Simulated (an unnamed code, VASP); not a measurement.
## GaP in VASP and in the unnamed code

File INCAR:

```
SYSTEM = GaP
PREC = Accurate
ENCUT = 450
EDIFF = 1E-7
ISMEAR = 0
SIGMA = 0.02
LREAL = .FALSE.
LASPH = .TRUE.
NELM = 120
ALGO = Normal
ISIF = 2
LWAVE = .FALSE.
LCHARG = .FALSE.
GGA = PS
IBRION = 2
NSW = 60
EDIFFG = -0.002
GGA_COMPAT = .FALSE.
NELMIN = 4
```

File KPOINTS:

```
regular mesh
0
G
  8 8 8
  0 0 0
```

File POSCAR:

```
GaP
1.0
   -0.0206136681      2.7258034364      2.7464171046
    2.7258034364     -0.0206136681      2.7464171046
    2.7051897683      2.7051897683      0.0000000000
Ga P
1 1
Direct
   -0.0010690363     -0.0010690363      0.0010690363
    0.2510690363      0.2510690363      0.2489309637
```

Input for the unnamed code:

```yaml
crystal:
  lattice:
    - [-0.0206136681, 2.7258034364, 2.7464171046]
    - [2.7258034364, -0.0206136681, 2.7464171046]
    - [2.7051897683, 2.7051897683, 0.0]
  atoms:
    - { symbol: Ga, position: [-0.0010690363, -0.0010690363, 0.0010690363] }
    - { symbol: P, position: [0.2510690363, 0.2510690363, 0.2489309637] }
basis:
  ecutwfc: 600.0
kpoints:
  mp_grid: { grid: [8, 8, 8] }
hamiltonian:
  xc: pbesol
  pseudopotentials: { kind: paw }
scf:
  occupations: { method: gaussian, width: 0.02 }
output:
  forces: true
  stress: true
  eigenvalues: true
relax:
  adjacent_minimum: "off"
  f_tol: 0.002
  max_steps: 40
```

Change from the starting cell: strained cell.

Alike in both runs: task relaxation of the atoms; functional PBEsol; k mesh 8 × 8 × 8; occupations gaussian, width 0.02 eV; no spin polarisation.

```csv
,VASP,unnamed code
version,VASP 6.6.1,unnamed code
potentials or method,"VASP PAW PBE potentials, release 64 (Ga_d, P)","scalar-relativistic, plane waves, PAW"
plane-wave cutoff (eV),450,600
valence electrons in the cell,18,18
```

|  | VASP | unnamed code | unnamed code less VASP |
| --- | --- | --- | --- |
| gap on the k mesh at the Fermi level, each at its own relaxed structure (eV) | 1.41 | 1.41 | -0.002 |

VASP's potentials were made for PBE, not for PBEsol. The unnamed code's warnings: stress scf threshold loose.

Run times:

- unnamed code: 12 s of wall time on 4 threads of an Intel Xeon Platinum 8175M (Skylake/Cascade Lake), started by `dft run input.yaml --threads 4 --pin off --max-ram 8192MiB --backend cpu --events-out ev --progress --plain --runs-dir out`.

Each time is that of a single run on a host shared with other jobs, which can slow it. The unnamed code's time covers its whole relaxation, of 3 steps. The unnamed code was a development build.
